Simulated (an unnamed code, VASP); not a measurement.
BaO in VASP and in the unnamed code

File INCAR:

```
ALGO = Normal
EDIFF = 1E-7
EDIFFG = -0.001
ENCUT = 600
GGA_COMPAT = False
IBRION = 2
ISIF = 3
ISMEAR = 0
LASPH = True
LCHARG = False
LREAL = False
LWAVE = False
NELM = 120
NELMIN = 4
NSW = 80
PREC = Accurate
SIGMA = 0.01
```

KPOINTS

```
k-points
0
Gamma
  8 8 8
```

The input POSCAR:

```
BaO
1.0
    0.0000000000      2.7170090072      2.7170090072
    2.7170090072      0.0000000000      2.7170090072
    2.7170090072      2.7170090072      0.0000000000
Ba O
1 1
Direct
    0.0000000000      0.0000000000      0.0000000000
    0.5000000000      0.5000000000      0.5000000000
```

Input for the unnamed code:

```yaml
crystal:
  lattice:
    - [0.0, 2.7170090072, 2.7170090072]
    - [2.7170090072, 0.0, 2.7170090072]
    - [2.7170090072, 2.7170090072, 0.0]
  atoms:
    - { symbol: Ba, position: [0.0, 0.0, 0.0] }
    - { symbol: O, position: [0.5, 0.5, 0.5] }
basis:
  ecutwfc: 420
kpoints:
  mp_grid: { grid: [8, 8, 8] }
hamiltonian:
  xc: lda
scf:
  occupations: { method: fixed }
output:
  forces: true
  stress: true
  eigenvalues: true
relax:
  adjacent_minimum: "off"
  f_tol: 0.001
  max_steps: 60
  cell: { stress_tol: 0.01 }
```

Alike in both runs: task relaxation of cell and atoms; functional LDA; k mesh 8 × 8 × 8; no spin polarisation.

|  | VASP | unnamed code |
| --- | --- | --- |
| version | VASP 6.6.1 | unnamed code |
| potentials or method | VASP PAW LDA potentials, release 64 (Ba_sv, O) | scalar-relativistic, plane waves, PAW |
| plane-wave cutoff (eV) | 600 | 420 |
| occupations | gaussian, width 0.01 eV | fixed |
| valence electrons in the cell | 16 | 16 |

The unnamed code gave:

| Quantity | Value |
| --- | --- |
| gap on the k mesh at the Fermi level, each at its own relaxed structure (eV) | 1.68 |
| relaxed volume (Å³/atom) | 20.06 |
| relaxed length of the cell vector where the two differ most in proportion (Å) | 3.842 |

**Question.** Which values does VASP return?

**Answer.** gap on the k mesh at the Fermi level, each at its own relaxed structure (eV): 1.70; relaxed volume (Å³/atom): 20.56; relaxed length of the cell vector where the two differ most in proportion (Å): 3.874.

LDA's correlation is that of Perdew and Zunger in VASP and of Perdew and Wang (1992) in the unnamed code.

Spin-orbit coupling is off throughout.

How long it took:

- unnamed code: 2.8 s of wall time on 1 thread (processor not recorded), started by `dft run input.yaml --threads 1 --pin off --max-ram 1228MiB --backend cpu --events-out ev --progress --plain --runs-dir out`.

Each time is that of a single run on a host shared with other jobs, which can slow it. The unnamed code's time covers its whole relaxation, of 2 steps. The unnamed code was a development build.
